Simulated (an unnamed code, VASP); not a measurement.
Two plane-wave programs on BiBrO

Contents of INCAR:

```
SYSTEM = BiBrO
PREC = Accurate
ENCUT = 520
EDIFF = 1E-7
ISMEAR = 0
SIGMA = 0.05
LREAL = .FALSE.
LASPH = .TRUE.
NELM = 60
ALGO = Normal
ISIF = 2
LWAVE = .FALSE.
LCHARG = .FALSE.
NBANDS = 37
```

Contents of KPOINTS:

```
regular mesh
0
G
  8 8 4
  0 0 0
```

The input POSCAR:

```
BiBrO
1.0
    4.0767000000      0.0000000000      0.0000000000
    0.0000000000      4.0767000000      0.0000000000
    0.0000000000      0.0000000000      8.0182000000
Bi Br O
2 2 2
Direct
    0.0000000000      0.5000000000      0.1575579020
    0.5000000000      0.0000000000      0.8424420980
    0.0000000000      0.5000000000      0.6517216503
    0.5000000000      0.0000000000      0.3482783497
    0.0000000000      0.0000000000      0.0000000000
    0.5000000000      0.5000000000      0.0000000000
```

Input for the unnamed code:

```yaml
crystal:
  lattice:
    - [4.0767, 0.0, 0.0]
    - [0.0, 4.0767, 0.0]
    - [0.0, 0.0, 8.0182]
  atoms:
    - { symbol: Bi, position: [0.0, 0.5, 0.157557902] }
    - { symbol: Bi, position: [0.5, 0.0, 0.842442098] }
    - { symbol: Br, position: [0.0, 0.5, 0.6517216503] }
    - { symbol: Br, position: [0.5, 0.0, 0.3482783497] }
    - { symbol: O, position: [0.0, 0.0, 0.0] }
    - { symbol: O, position: [0.5, 0.5, 0.0] }
basis:
  ecutwfc: 520.0
kpoints:
  mp_grid: { grid: [8, 8, 4] }
hamiltonian:
  xc: lda
  pseudopotentials: { kind: paw }
scf:
  occupations: { method: gaussian, width: 0.05 }
output:
  forces: true
  stress: true
  eigenvalues: true
```

Alike in both runs: task single point; functional LDA; k mesh 8 × 8 × 4; occupations gaussian, width 0.05 eV; no spin polarisation.

```csv
,VASP,unnamed code
version,VASP 6.6.1,unnamed code
potentials or method,"VASP PAW LDA potentials, release 64 (Bi_d, Br, O)","scalar-relativistic, plane waves, PAW"
plane-wave cutoff (eV),520,520
valence electrons in the cell,56,56
```

```csv
,VASP,unnamed code,unnamed code less VASP
gap on the k mesh at the Fermi level (eV),1.85,1.85,+0.004
least direct gap on the mesh (eV),1.96,1.96,+0.003
pressure (GPa),-8.9,-9.0,-0.17
"traceless stress, the component that is largest in VASP (GPa)",2.37,2.41,+0.037
rms of the force components (eV/Å),0.324,0.343,+0.0190
```

LDA's correlation is that of Perdew and Zunger in VASP and of Perdew and Wang (1992) in the unnamed code. Atom by atom the forces differ by 0.019 eV/Å (rms over components).

Spin-orbit coupling is off throughout.

Cost of the runs:

|  | unnamed code | VASP |
| --- | --- | --- |
| wall time | 14 s | not given |
| run on | 2 threads | 1 core |
| processor | Arm Neoverse N1 | Intel Xeon Platinum 8488C (Sapphire Rapids) |
| launch command | `dft run input.yaml --threads 2 --pin off --max-ram 4096MiB --backend cpu --events-out ev --progress --plain --runs-dir out` | `mpirun -np 1 vasp_std > vasp.out` |

Each time is that of a single run on a host shared with other jobs, which can slow it. A time includes anything else that the run computed. The unnamed code was a development build. These times show the scale of the cost.
